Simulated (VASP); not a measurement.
Crystal: MnNiB3.

```
Mn Ni B
1.0
     3.49439    0.00000    0.00000
    -1.74720    3.02623    0.00000
     0.00000    0.00000    5.08587
Mn Ni B
1 1 3
Cartesian
  0.0000 0.0000 0.0000
  0.0000 0.0000 2.5429
  1.7472 0.0000 2.5429
  -0.8736 1.5131 2.5429
  0.8736 1.5131 2.5429
```

The cell was generated, and may not be a known phase.

| Quantity | Value |
| --- | --- |
| Program | VASP 6.6.1 |
| Task | relaxation of cell and atoms |
| Functional | PBE |
| Potentials or basis | VASP PAW PBE potentials, release 64 (Mn_pv, Ni, B) |
| Cutoff | 600 eV |
| k mesh | 6 × 6 × 4 |
| Occupations | gaussian, width 0.1 eV |
| Spin | collinear spin, ferromagnetic start |
| Starting moments | [4.0, 2.0, 0.0, 0.0, 0.0] μB |

At the start: pressure 44.5 GPa; volume 10.76 Å³/atom.

Where does the relaxation end?

Over 8 steps the energy falls by 418.0 meV/atom and the volume is 12.17 Å³/atom (+13.2 %); space group P6/mmm (No. 191, to 0.1 Å) before and after; moment 4.22 μB per cell.

The path:
```tsv
step	energy change (eV)	largest force (eV/Å)	pressure (GPa)	volume (Å³)
1	0.0000	0.0000	44.54	53.78
2	0.1493	0.0000	-25.10	79.23
3	-2.0039	0.0000	-4.70	64.65
4	-2.0099	0.0000	-3.18	64.11
5	-2.0102	0.0000	-2.55	63.90
6	-2.0701	0.0000	-1.31	62.32
7	-2.0890	0.0000	-0.22	61.18
8	-2.0899	0.0000	0.08	60.87
```

Final structure:
```
Mn Ni B
1.0
     3.82937    0.00000    0.00000
    -1.91469    3.31633    0.00000
     0.00000    0.00000    4.79327
Mn Ni B
1 1 3
Direct
  0.00000 0.00000 0.00000
  0.00000 0.00000 0.50000
  0.50000 0.00000 0.50000
  0.00000 0.50000 0.50000
  0.50000 0.50000 0.50000
```

Cost: the PBE cell relaxation behind this (5 atoms in its input) needed 4 min (wall time) on one MPI rank of AMD EPYC 9R45 (Zen 5). The command was `mpirun -np 1 vasp_std > vasp.out`. The host was shared with other jobs.
